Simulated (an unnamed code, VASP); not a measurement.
**One calculation of K3SF, two programs**

File POSCAR:

```
K3SF
1.0
    5.9318100560      0.0000000000      0.0000000000
    0.0000000000      5.9318100560      0.0000000000
    0.0000000000      0.0000000000      5.9318100560
F S K
1 1 3
Direct
    0.0000000000      0.0000000000      0.0000000000
    0.5000000000      0.5000000000      0.5000000000
    0.5000000000      0.5000000000      0.0000000000
    0.5000000000      0.0000000000      0.5000000000
    0.0000000000      0.5000000000      0.5000000000
```

INCAR.step1

```
ALGO     = Normal         # electronic algorithm
EDIFF    = 1E-4           # SCF threshold, eV
ENCUT    = 520            # plane-wave cutoff, eV
GGA      = PE             # functional
ISMEAR   = 0              # smearing method
LASPH    = True           # aspherical terms in the spheres
LCHARG   = False          # write CHGCAR
LREAL    = False          # projectors in reciprocal space
LWAVE    = True           # write WAVECAR
NBANDS   = 28             # bands
NELM     = 100            # most SCF steps
PREC     = Accurate       # precision mode
SIGMA    = 0.01           # smearing width, eV
```

Contents of INCAR.step2:

```
ALGO     = Normal         # electronic algorithm
EDIFF    = 1E-6           # SCF threshold, eV
ENCUT    = 520            # plane-wave cutoff, eV
ISIF     = 2              # what is computed and relaxed
ISMEAR   = 0              # smearing method
ISTART   = 1            
LASPH    = True           # aspherical terms in the spheres
LCHARG   = True           # write CHGCAR
LELF     = True           # ELF
LMIXTAU  = True         
LREAL    = False          # projectors in reciprocal space
LVHAR    = True         
LWAVE    = False          # write WAVECAR
METAGGA  = R2SCAN         # meta-GGA
NBANDS   = 28             # bands
NELM     = 100            # most SCF steps
PREC     = Accurate       # precision mode
SIGMA    = 0.01           # smearing width, eV
```

File KPOINTS:

```
k-points
0
Gamma
  4 4 4
```

Input for the unnamed code:

```yaml
crystal:
  lattice:
    - [5.931810056, 0.0, 0.0]
    - [0.0, 5.931810056, 0.0]
    - [0.0, 0.0, 5.931810056]
  atoms:
    - { symbol: F, position: [0.0, 0.0, 0.0] }
    - { symbol: S, position: [0.5, 0.5, 0.5] }
    - { symbol: K, position: [0.5, 0.5, 0.0] }
    - { symbol: K, position: [0.5, 0.0, 0.5] }
    - { symbol: K, position: [0.0, 0.5, 0.5] }
kpoints:
  mp_grid: { grid: [4, 4, 4] }
  band_path:
    path: [[0.0, 0.0, 0.0], [0.0, 0.5, 0.0], [0.5, 0.5, 0.0], [0.5, 0.5, 0.5]]
    npoints: 1
hamiltonian:
  xc: r2scan
scf:
  occupations: { method: fixed }
  n_extra_bands: 5
output:
  forces: true
  stress: true
  eigenvalues: true
```

Alike in both runs: task single point; functional r2SCAN; k mesh 4 × 4 × 4; no spin polarisation.

|  | VASP | unnamed code |
| --- | --- | --- |
| version | VASP 6.6.1 | unnamed code |
| potentials or method | VASP PAW PBE potentials, release 64 (F, S, K_sv) | plane waves, PAW |
| plane-wave cutoff (eV) | 520 | 500 |
| occupations | gaussian, width 0.01 eV | fixed |
| valence electrons in the cell | 40 | 40 |

|  | VASP | unnamed code | unnamed code less VASP |
| --- | --- | --- | --- |
| gap on the k mesh at the Fermi level (eV) | 2.32 | 2.32 | +0.001 |
| pressure (GPa) | 0.0 | 0.0 | +0.02 |

VASP's potentials were made for PBE, not for r2SCAN.

Run times:

- unnamed code: 6.3 s of wall time on 2 threads of an Arm Neoverse V1, started by `dft run input.yaml --threads 2 --pin off --max-ram 3686MiB --backend cpu --events-out ev --progress --plain --runs-dir out`.

Each time is that of a single run on a host shared with other jobs, which can slow it. A time includes anything else that the run computed. The unnamed code was a development build. These times show the scale of the cost.
